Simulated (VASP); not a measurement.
# Na3H (P6/mmm) in VASP: further runs

Runs on Na3H. Level: PBE. Tasks: single point, relaxation of cell and atoms.

Program: VASP 6.6.1. These are calculated values, not measurements. Logs are shortened: lines on timing, memory, paths and dates and some standing lists are left out, and cuts for length are marked.

## Step 1: The cell of the first run

It takes space group P6/mmm (No. 191, hexagonal). The conventional cell has a = 6.237 Å, b = 6.237 Å, c = 3.468 Å, α = 90.00°, β = 90.00°, γ = 120.00°. Na (site symmetry mmm) has 2 H at 3.12 Å and 6 Na at 3.12 to 3.47 Å within 4.1 Å. H (site symmetry 6/mmm) has 6 Na at 3.12 Å and 2 H at 3.47 Å within 4.1 Å.

The cell was generated, and may not be a known phase.

## Step 2: Single point, PBE

INCAR reads:

```
PREC = Accurate ; ENCUT = 520
EDIFF = 1E-6 ; ISMEAR = 0
SIGMA = 0.1 ; LREAL = F
LASPH = T ; NELM = 100
ALGO = Normal ; ISIF = 2
LWAVE = F ; LCHARG = T
GGA = PE ; LELF = T
LVHAR = T ; NBANDS = 19
```

KPOINTS reads:

```
Automatic mesh
0
Gamma
  12 12 14
```

POSCAR reads:

```
Na3H
1.0
    6.2373252299      0.0000000000      0.0000000000
   -3.1186626150      5.4016821008      0.0000000000
    0.0000000000      0.0000000000      3.4682097483
Na H
3 1
Direct
    0.5000000000      0.0000000000      0.0000000000
    0.0000000000      0.5000000000      0.0000000000
    0.5000000000      0.5000000000      0.0000000000
    0.0000000000      0.0000000000      0.0000000000
```

Potentials or basis: VASP PAW PBE potentials, release 64 (Na_pv, H).

Run with:

```
$ cat potpaw_PBE.64/Na_pv/POTCAR potpaw_PBE.64/H/POTCAR > POTCAR
$ mpirun -np 1 vasp_std > vasp.out
```

OUTCAR:

```text
PREC = Accurate
   ENCUT = 520
   EDIFF = 1E-6
   ISMEAR = 0
   LREAL = F
   LASPH = T
   NELM = 100
   ISIF = 2
   GGA = PE

 ion  position               nearest neighbor table
   1  0.500  0.000  0.000-
   2  0.000  0.500  0.000-
   3  0.500  0.500  0.000-
   4  0.000  0.000  0.000-

  LATTYP: Found a hexagonal cell.
 ALAT       =     6.2373252299
 C/A-ratio  =     0.5560411908

  Lattice vectors:

 A1 = (   6.2373252299,   0.0000000000,   0.0000000000)
 A2 = (  -3.1186626150,   5.4016821008,   0.0000000000)
 A3 = (   0.0000000000,   0.0000000000,   3.4682097483)

Analysis of symmetry for initial positions (statically):
=====================================================================
 Subroutine PRICEL returns:
 Original cell was already a primitive cell.

 Routine SETGRP: Setting up the symmetry group for a
 hexagonal supercell.

 Subroutine GETGRP returns: Found 24 space group operations
 (whereof 24 operations were pure point group operations)
 out of a pool of 24 trial point group operations.

The static configuration has the point symmetry D_6h.

Analysis of symmetry for dynamics (positions and initial velocities):
=====================================================================
 Subroutine PRICEL returns:
 Original cell was already a primitive cell.

 Routine SETGRP: Setting up the symmetry group for a
 hexagonal supercell.

 Subroutine GETGRP returns: Found 24 space group operations
 (whereof 24 operations were pure point group operations)
 out of a pool of 24 trial point group operations.

The dynamic configuration has the point symmetry D_6h.

 Subroutine INISYM returns: Found 24 space group operations
 (whereof 24 operations are pure point group operations),
 and found     1 'primitive' translations

----------------------------------------------------------------------------------------

                                     Primitive cell

  volume of cell :     116.8511

  direct lattice vectors                    reciprocal lattice vectors
     6.237325230  0.000000000  0.000000000     0.160325133  0.092563759  0.000000000
    -3.118662615  5.401682101  0.000000000     0.000000000  0.185127518  0.000000000
     0.000000000  0.000000000  3.468209748     0.000000000  0.000000000  0.288333196

  length of vectors
     6.237325230  6.237325230  3.468209748     0.185127518  0.185127518  0.288333196

  position of ions in fractional coordinates (direct lattice)
     0.500000000  0.000000000  0.000000000
     0.000000000  0.500000000  0.000000000
     0.500000000  0.500000000  0.000000000
     0.000000000  0.000000000  0.000000000

  ion indices of the primitive-cell ions
   primitive index   ion index
                 1           1
                 2           2
                 3           3
                 4           4

----------------------------------------------------------------------------------------

 KPOINTS: Automatic mesh

Automatic generation of k-mesh.
 Grid dimensions read from file:
 generate k-points for:   12   12   14

 Generating k-lattice:

  Cartesian coordinates                     Fractional coordinates (reciprocal lattice)
     0.013360428  0.007713647  0.000000000     0.083333333  0.000000000  0.000000000
     0.000000000  0.015427293  0.000000000     0.000000000  0.083333333  0.000000000
     0.000000000  0.000000000  0.020595228     0.000000000  0.000000000  0.071428571

  Length of vectors
     0.015427293  0.015427293  0.020595228

  Shift w.r.t. Gamma in fractional coordinates (k-lattice)
     0.000000000  0.000000000  0.000000000

 Subroutine IBZKPT returns following result:
 ===========================================

 Found    152 irreducible k-points:

 Following reciprocal coordinates:
            Coordinates               Weight
  0.000000  0.000000  0.000000      1.000000
  0.083333  0.000000  0.000000      6.000000
  0.166667  0.000000  0.000000      6.000000
  0.250000 -0.000000  0.000000      6.000000
  0.333333 -0.000000  0.000000      6.000000
  0.416667  0.000000  0.000000      6.000000
[... 16 lines left out ...]
  0.250000 -0.000000  0.071429     12.000000
  0.333333 -0.000000  0.071429     12.000000
 [... further k-points ...]
   k-points           NKPTS =    152   k-points in BZ     NKDIM =    152   number of bands    NBANDS=     19
   number of dos      NEDOS =    301   number of ions     NIONS =      4
   total plane-waves  NPLWV =  64512
   dimension x,y,z NGX =    48 NGY =   48 NGZ =   28
   dimension x,y,z NGXF=    96 NGYF=   96 NGZF=   56
   ions per type =               3   1
   NGX,Y,Z   is equivalent  to a cutoff of  12.79, 12.79, 13.42 a.u.
   NGXF,Y,Z  is equivalent  to a cutoff of  25.59, 25.59, 26.84 a.u.
 SYSTEM =  unknown system
   PREC   = accura    normal or accurate (medium, high low for compatibility)
   ISTART =      0    job   : 0-new  1-cont  2-samecut
   ICHARG =      2    charge: 1-file 2-atom 10-const
   ISPIN  =      1    spin polarized calculation?
   LNONCOLLINEAR =      F non collinear calculations
   LSORBIT =      F    spin-orbit coupling
   LASPH  =      T    aspherical Exc in radial PAW
   ENCUT  =  520.0 eV  38.22 Ry    6.18 a.u.  11.60 11.60  6.45*2*pi/ulx,y,z
   NELM   =    100;   NELMIN=  2; NELMDL= -5     # of ELM steps
   EDIFF  = 0.1E-05   stopping-criterion for ELM
   LREAL  =      F    real-space projection
   EDIFFG = 0.1E-04   stopping-criterion for IOM
   NSW    =      0    number of steps for IOM
   IBRION =     -1    ionic relax: 0-MD 1-quasi-New 2-CG
   NFREE  =      0    steps in history (QN), initial steepest desc. (CG)
   ISIF   =      2    stress and relaxation
   ISYM   =      2    0-nonsym 1-usesym 2-fastsym
   POTIM  = 0.5000    time-step for ionic-motion
   TEBEG  =    0.0;   TEEND  =   0.0 temperature during run
   PSTRESS=    0.0 pullay stress
   NELECT =      22.0000    total number of electrons
   NUPDOWN=      -1.0000    fix difference up-down
   EMIN   =  10.00;   EMAX   =-10.00  energy-range for DOS
   EFERMI =   0.00;   METHOD = LEGACY
   ISMEAR =     0;   SIGMA  =   0.10  broadening in eV -4-tet -1-fermi 0-gaus
   EFERMI_NEDOS =   21; number of points for ismear=-14 and -15
   IALGO  =     38    algorithm
   IMIX   =      4    mixing-type and parameters
     AMIX     =   0.40;   BMIX     =  1.00
     AMIX_MAG =   1.60;   BMIX_MAG =  1.00
  volume/ion in A,a.u.               =      29.21       197.14
  Fermi-wavevector in a.u.,A,eV,Ry     =   0.938292  1.773115 11.978465  0.880392
  Thomas-Fermi vector in A             =   2.065489
   LORBIT       =      0    0 simple, 1 ext, 2 COOP (PROOUT), +10 PAW based schemes
   GGA     = PE    functional components
   LHFCALC =     F    Hartree Fock is set to
   AEXX    =    0.0000 exact exchange contribution
   IVDW    =     0    specifies the selected vdW correction
   LEPSILON=     F    determine dielectric tensor
   LRPA    =     F    only Hartree local field effects (RPA)
 non-spin polarized calculation
 Gauss-broadening in eV      SIGMA  =   0.10
  energy-cutoff  :      520.00
  volume of cell :      116.85
 maximum number of plane-waves:      3211
 NGX is ok and might be reduce to    48

 number of electron      22.0000020 magnetization

 Free energy of the ion-electron system (eV)
  ---------------------------------------------------
  ext. energy  EPLUGINS =         0.00000000
  ---------------------------------------------------
  free energy    TOTEN  =        -5.75660423 eV

  energy without entropy =       -5.74887637  energy(sigma->0) =       -5.75274030

 E-fermi :  -0.1860     XC(G=0):  -6.5040

 val. band max:       -0.1906637317   @ k =   0.2500   0.1667   0.2143
 cond. band min:      -0.1789120485   @ k =   0.0000   0.0000   0.2143
 fundamental gap:      0.0117516832
 Fermi energy:        -0.1859712515

 k-point     1 :       0.0000    0.0000    0.0000
  band No.  band energies     occupation
      1     -25.3374      2.00000
      2     -25.2452      2.00000
      3     -25.2452      2.00000
      4     -25.2107      2.00000
      5     -25.1951      2.00000
      6     -25.1951      2.00000
[... 11 lines left out ...]
     18       9.0059      0.00000
     19       9.4490      0.00000

 k-point     2 :       0.0833    0.0000    0.0000
  band No.  band energies     occupation
      1     -25.3355      2.00000
      2     -25.2454      2.00000
      3     -25.2441      2.00000
      4     -25.2104      2.00000
      5     -25.1953      2.00000
      6     -25.1951      2.00000
[... 11 lines left out ...]
     18       9.0337      0.00000
     19       9.3616      0.00000

 k-point     3 :       0.1667    0.0000    0.0000
  band No.  band energies     occupation
      1     -25.3302      2.00000
      2     -25.2462      2.00000
      3     -25.2407      2.00000
      4     -25.2097      2.00000
      5     -25.1960      2.00000
      6     -25.1951      2.00000
[... 11 lines left out ...]
     18       9.1170      0.00000
     19       9.1626      0.00000

 k-point     4 :       0.2500   -0.0000    0.0000
  band No.  band energies     occupation
      1     -25.3220      2.00000
      2     -25.2475      2.00000
      3     -25.2356      2.00000
      4     -25.2087      2.00000
      5     -25.1971      2.00000
      6     -25.1951      2.00000
[... 11 lines left out ...]
     18       8.5448      0.00000
     19       9.0195      0.00000

 k-point     5 :       0.3333   -0.0000    0.0000
  band No.  band energies     occupation
      1     -25.3124      2.00000
      2     -25.2497      2.00000
      3     -25.2293      2.00000
      4     -25.2074      2.00000
      5     -25.1984      2.00000
      6     -25.1974      2.00000
[... 11 lines left out ...]
     18       7.6836      0.00000
     19       8.9294      0.00000

 k-point     6 :       0.4167    0.0000    0.0000
  band No.  band energies     occupation
      1     -25.3039      2.00000
      2     -25.2525      2.00000
      3     -25.2233      2.00000
      4     -25.2061      2.00000
      5     -25.2034      2.00000
      6     -25.1996      2.00000
[... 11 lines left out ...]
     18       6.8933      0.00000
     19       8.5385      0.00000

 k-point     7 :       0.5000   -0.0000    0.0000
  band No.  band energies     occupation
      1     -25.3002      2.00000
      2     -25.2540      2.00000
      3     -25.2206      2.00000
      4     -25.2056      2.00000
      5     -25.2055      2.00000
      6     -25.2003      2.00000
[... 11 lines left out ...]
     18       7.5562      0.00000
     19       7.8762      0.00000

 k-point     8 :       0.0833    0.0833    0.0000
  band No.  band energies     occupation
      1     -25.3319      2.00000
      2     -25.2460      2.00000
      3     -25.2418      2.00000
      4     -25.2100      2.00000
      5     -25.1958      2.00000
      6     -25.1951      2.00000
[... 256 lines left out ...]
 k-point    20 :       0.0000    0.0000    0.0714
  band No.  band energies     occupation
      1     -25.3371      2.00000
      2     -25.2450      2.00000
      3     -25.2450      2.00000
      4     -25.2127      2.00000
      5     -25.1969      2.00000
      6     -25.1969      2.00000
[... 11 lines left out ...]
     18       8.6195      0.00000
     19      10.4596      0.00000

 k-point    21 :       0.0833    0.0000    0.0714
  band No.  band energies     occupation
      1     -25.3352      2.00000
      2     -25.2452      2.00000
      3     -25.2439      2.00000
      4     -25.2125      2.00000
      5     -25.1971      2.00000
      6     -25.1969      2.00000
[... 11 lines left out ...]
     18       8.4972      0.00000
     19      10.2105      0.00000

 k-point    22 :       0.1667    0.0000    0.0714
  band No.  band energies     occupation
      1     -25.3299      2.00000
      2     -25.2459      2.00000
      3     -25.2405      2.00000
      4     -25.2118      2.00000
      5     -25.1978      2.00000
      6     -25.1969      2.00000
[... 11 lines left out ...]
     18       8.1757      0.00000
     19       9.4170      0.00000

 k-point    23 :       0.2500   -0.0000    0.0714
  band No.  band energies     occupation
      1     -25.3217      2.00000
      2     -25.2473      2.00000
      3     -25.2354      2.00000
      4     -25.2107      2.00000
      5     -25.1989      2.00000
      6     -25.1969      2.00000
[... 11 lines left out ...]
     18       7.8785      0.00000
     19       8.5608      0.00000

 k-point    24 :       0.3333   -0.0000    0.0714
  band No.  band energies     occupation
      1     -25.3121      2.00000
      2     -25.2495      2.00000
      3     -25.2291      2.00000
      4     -25.2094      2.00000
      5     -25.2003      2.00000
      6     -25.1972      2.00000
[... 11 lines left out ...]
     18       7.7163      0.00000
     19       7.8218      0.00000

 [... further k-points ...]
[... 5 lines left out ...]
  --------------------------------------------------------------------------------------
  -------------------------------------------------------------------------------------
  Total       -0.0050615     -0.0050615     -0.0191360      0.0000000      0.0000000      0.0000000
  in kB       -0.0693993     -0.0693993     -0.2623794      0.0000000      0.0000000      0.0000000
  external PRESSURE =      -0.1337260 kB  Pullay stress =       0.0000000 kB

 VOLUME and BASIS-vectors are now :
 -----------------------------------------------------------------------------
  energy-cutoff  :      520.00
  volume of cell :      116.85
      direct lattice vectors                 reciprocal lattice vectors
     6.237325230  0.000000000  0.000000000     0.160325133  0.092563759  0.000000000
    -3.118662615  5.401682101  0.000000000     0.000000000  0.185127518  0.000000000
     0.000000000  0.000000000  3.468209748     0.000000000  0.000000000  0.288333196

 POSITION                                       TOTAL-FORCE (eV/Angst)
 -----------------------------------------------------------------------------------
      3.11866      0.00000      0.00000        -0.000000      0.000000      0.000000
     -1.55933      2.70084      0.00000        -0.000000      0.000000      0.000000
      1.55933      2.70084      0.00000         0.000000      0.000000      0.000000
      0.00000      0.00000      0.00000        -0.000000      0.000000      0.000000
 -----------------------------------------------------------------------------------
    total drift:                               -0.000000      0.000000      0.000000

  FREE ENERGIE OF THE ION-ELECTRON SYSTEM (eV)
  ---------------------------------------------------
  free  energy   TOTEN  =        -5.7566042254 eV

  energy  without entropy=       -5.7488763714  energy(sigma->0) =       -5.75274030
```

Run time: 6.3 min. Hardware: 1 thread of Intel Xeon 8259CL, shared host; peak memory 0.42 GiB.

Results:

| Property | Result |
| --- | --- |
| Free energy | -5.7566 eV |
| Pressure | 0.0 GPa |
| Band gap on the k mesh | zero (bands 11 and 12 overlap by 2.91 eV) |

## Step 3: Relaxation of cell and atoms, PBE

This run uses another cell than the first one, of 29.54 Å³/atom.

INCAR reads:

```
PREC = Accurate
ENCUT = 600
EDIFF = 1E-7
ISMEAR = 0
SIGMA = 0.1
LREAL = F
LASPH = T
NELM = 60
ALGO = Normal
ISIF = 3
LWAVE = F
LCHARG = F
GGA = PE
IBRION = 2
NSW = 100
EDIFFG = -0.01
```

KPOINTS is that of step 2.

POSCAR reads:

```
Na3H
1.0
    6.1625434210      0.0000000000      0.0000000000
   -3.0812717105      5.3369191545      0.0000000000
    0.0000000000      0.0000000000      3.5925592273
Na H
3 1
Direct
    0.5000000000      0.0000000000      0.0000000000
    0.0000000000      0.5000000000      0.0000000000
    0.5000000000      0.5000000000      0.0000000000
    0.0000000000      0.0000000000      0.0000000000
```

Potentials or basis: VASP PAW PBE potentials, release 64 (Na_pv, H).

Run with:

```
$ cat potpaw_PBE.64/Na_pv/POTCAR potpaw_PBE.64/H/POTCAR > POTCAR
$ mpirun -np 1 vasp_std > vasp.out
```

Wall time 25 min (1 thread of Intel Xeon 8259CL, shared host); peak memory 0.46 GiB.

The run converged. Its results:

| Quantity | Value |
| --- | --- |
| Free energy | -5.7568 eV |
| Relaxed volume | 29.24 Å³/atom |
| Relaxed cell | a = 6.242 Å, b = 6.242 Å, c = 3.467 Å, α = 90.00°, β = 90.00°, γ = 120.00° |
| Space group after relaxing (to 0.1 Å) | P6/mmm (No. 191) |
| Energy gained by relaxing | 3.2 meV/atom |
| Ionic steps | 6 |
| Pressure after relaxing | 0.0 GPa |
| Band gap on the k mesh | zero (bands 11 and 12 overlap by 2.92 eV) |

Step by step:
| step | energy change (eV) | largest force (eV/Å) | pressure (GPa) | volume (Å³) |
| --- | --- | --- | --- | --- |
| 1 | 0.0000 | 0.0000 | 0.04 | 118.16 |
| 2 | -0.0046 | 0.0000 | 0.01 | 118.28 |
| 3 | -0.0119 | 0.0000 | -0.09 | 118.60 |
| 4 | -0.0122 | 0.0000 | -0.12 | 118.66 |
| 5 | -0.0126 | 0.0000 | -0.08 | 118.03 |
| 6 | -0.0129 | 0.0000 | -0.01 | 116.96 |

Final structure:
```cif
data_structure
_symmetry_space_group_name_H-M 'P 1'
_symmetry_Int_Tables_number 1
_cell_length_a 6.2417
_cell_length_b 6.2417
_cell_length_c 3.4666
_cell_angle_alpha 90.000
_cell_angle_beta 90.000
_cell_angle_gamma 120.000
_cell_volume 116.96
loop_
_atom_site_label
_atom_site_type_symbol
_atom_site_fract_x
_atom_site_fract_y
_atom_site_fract_z
_atom_site_occupancy
Na1 Na 0.50000 0.00000 0.00000 1
Na2 Na 0.00000 0.50000 0.00000 1
Na3 Na 0.50000 0.50000 0.00000 1
H1 H 0.00000 0.00000 0.00000 1
```

Levels at points of the mesh, in eV from the Fermi level:
| k point | band 8 | band 9 | band 10 | band 11 | band 12 | band 13 | band 14 | band 15 |
| --- | --- | --- | --- | --- | --- | --- | --- | --- |
| (0.00, 0.00, 0.00) | -24.99 | -24.97 | -3.40 | -0.30 | 1.08 | 2.48 | 2.52 | 2.52 |
| (0.50, 0.00, 0.00) | -25.01 | -24.98 | -2.42 | -1.89 | -0.24 | 1.24 | 3.94 | 5.32 |
| (0.00, 0.00, 0.50) | -24.99 | -24.97 | -1.34 | 0.20 | 1.92 | 3.85 | 3.90 | 4.94 |
| (0.50, 0.00, 0.50) | -25.00 | -24.98 | -1.00 | 1.07 | 1.37 | 1.65 | 2.69 | 4.04 |
